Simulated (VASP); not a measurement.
OsBrCl, a slab with vacuum:

```
Os Cl Br
1.0
     3.54069    0.00000    0.00000
    -1.77035    3.06633    0.00000
     0.00000    0.00000   30.36129
Os Cl Br
1 1 1
Direct
  0.33333 0.66667 0.28979
  0.66667 0.33333 0.35043
  0.66667 0.33333 0.24907
```

Base run:

* Program: VASP 6.6.1
* Functional: r2SCAN
* Potentials or basis: VASP PAW PBE potentials, release 64 (Os, Cl, Br)
* Cutoff: 520 eV
* k mesh: 12 × 12 × 1
* Occupations: gaussian, width 0.01 eV
* Spin: no spin polarisation

Its results: band gap on the k mesh 0.61 eV (least direct gap 1.09 eV); largest force 0.103 eV/Å.

**Question.** The run is repeated on the same cell with these changes: functional from r2SCAN to PBE. What comes out?

**Answer.** Band gap on the k mesh 0.35 eV (least direct gap 0.82 eV); largest force 0.172 eV/Å.

Caveats: spin-orbit coupling is left out, which moves the levels of the heavy elements; the PAW data sets were made with another functional, which shifts forces and pressure a little (at least some runs).

A k mesh can miss the band edges.

Wall-clock times with 3 atoms in the input: PBE single point, 3.1 min; r2SCAN single point, 15 min. They ran on one MPI rank of Intel Xeon Platinum 8259CL (Skylake/Cascade Lake). Launch command: `mpirun -np 1 vasp_std > vasp.out`. The times give a sense of scale, and aren't a controlled comparison. The hosts were shared with other jobs.
